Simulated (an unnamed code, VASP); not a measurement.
**Two plane-wave programs on CsAs**

INCAR

```
ALGO = Normal ; EDIFF = 1E-7
EDIFFG = -0.04 ; ENCUT = 600
GGA = PE ; GGA_COMPAT = False
IBRION = 2 ; ISIF = 3
ISMEAR = 0 ; LASPH = True
LCHARG = False ; LREAL = False
LWAVE = False ; NELM = 120
NELMIN = 4 ; NSW = 90
PREC = Accurate ; SIGMA = 0.1
```

Contents of KPOINTS:

```
k-points
0
Gamma
  6 6 6
```

File POSCAR:

```
CsAs
1.0
    0.0000000000      3.2282402227      3.2282402227
    3.2282402227      0.0000000000      3.2282402227
    3.2282402227      3.2282402227      0.0000000000
Cs As
1 1
Direct
    0.0000000000      0.0000000000      0.0000000000
    0.5000000000      0.5000000000      0.5000000000
```

Input for the unnamed code:

```yaml
crystal:
  lattice:
    - [0.0, 3.2282402227, 3.2282402227]
    - [3.2282402227, 0.0, 3.2282402227]
    - [3.2282402227, 3.2282402227, 0.0]
  atoms:
    - { symbol: Cs, position: [0.0, 0.0, 0.0] }
    - { symbol: As, position: [0.5, 0.5, 0.5] }
basis:
  ecutwfc: 420
kpoints:
  mp_grid: { grid: [6, 6, 6] }
hamiltonian:
  xc: pbe
scf:
  occupations: { method: gaussian, width: 0.1 }
  lower_state_search: "off"
output:
  forces: true
  stress: true
  eigenvalues: true
relax:
  adjacent_minimum: "off"
  f_tol: 0.04
  max_steps: 70
  cell: { stress_tol: 0.4 }
```

Alike in both runs: task relaxation of cell and atoms; functional PBE; k mesh 6 × 6 × 6; occupations gaussian, width 0.1 eV; no spin polarisation.

|  | VASP | unnamed code |
| --- | --- | --- |
| version | VASP 6.6.1 | unnamed code |
| potentials or method | VASP PAW PBE potentials, release 64 (Cs_sv, As_d), cutoff 600 eV | scalar-relativistic, plane waves, PAW |
| valence electrons in the cell | 24 | 24 |

```tsv
	VASP	unnamed code	unnamed code less VASP
gap on the k mesh at the Fermi level, each at its own relaxed structure (eV)	none	none	-
relaxed volume (Å³/atom)	49.98	49.39	-0.590
relaxed cell length with the largest relative difference (Å)	5.209	5.189	-0.0206
```

A gap of «none» marks a metal or a gap that the smearing closes.

Neither program's run includes spin-orbit coupling. Noted on VASP's run: the volume moved by over 15 %.

Time and hardware:

- unnamed code: 11 s of wall time on 1 thread of an Arm Neoverse V2, started by `dft run input.yaml --threads 1 --pin off --max-ram 2560MiB --backend cpu --events-out ev --progress --plain --runs-dir out`.

Each run was timed once on a shared host, so it is rough. The unnamed code's time covers its whole relaxation, of 7 steps. The unnamed code was a development build. These times show the scale of the cost.
